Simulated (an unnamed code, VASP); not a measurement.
**Ca: VASP beside the unnamed code**

```xyz
4
Lattice="3.9377 0.0000 0.0000 0.0000 3.9377 0.0000 0.0000 0.0000 23.3532" Properties=species:S:1:pos:R:3 pbc="T T T"
Ca    1.9689    1.9689    7.5000
Ca    0.0000    0.0000   10.2844
Ca    1.9689    1.9689   13.0688
Ca    0.0000    0.0000   15.8532
```

Alike in both runs: task single point; functional r2SCAN; k mesh 9 × 9 × 1; occupations gaussian, width 0.01 eV; no spin polarisation.

```csv
,VASP,unnamed code
version,VASP 6.6.1,unnamed code
potentials or method,"VASP PAW PBE potentials, release 64 (Ca_sv)","scalar-relativistic, plane waves, PAW"
plane-wave cutoff (eV),520,500
valence electrons in the cell,40,40
```

```tsv
	VASP	unnamed code	unnamed code less VASP
rms of the force components (eV/Å)	0.047	0.050	+0.0032
```

VASP's potentials were made for PBE, not for r2SCAN. Atom by atom the forces differ by 0.005 eV/Å (rms over components). With one functional, cell and mesh, what is left measures potentials, basis and numerics.

Time and hardware:

|  | VASP | unnamed code |
| --- | --- | --- |
| wall time | not given | 37 s |
| run on | 1 core | 1 thread |
| processor | Intel Xeon Platinum 8488C (Sapphire Rapids) | not recorded |
| launch command | `mpirun -np 1 vasp_std > vasp.out` | `dft run input.yaml --threads 1 --pin off --max-ram 3072MiB --backend cpu --events-out ev --progress --plain --runs-dir out` |

Each run was timed once on a shared host, so it is rough. A time includes anything else that the run computed. The unnamed code was a development build. These times show the scale of the cost.
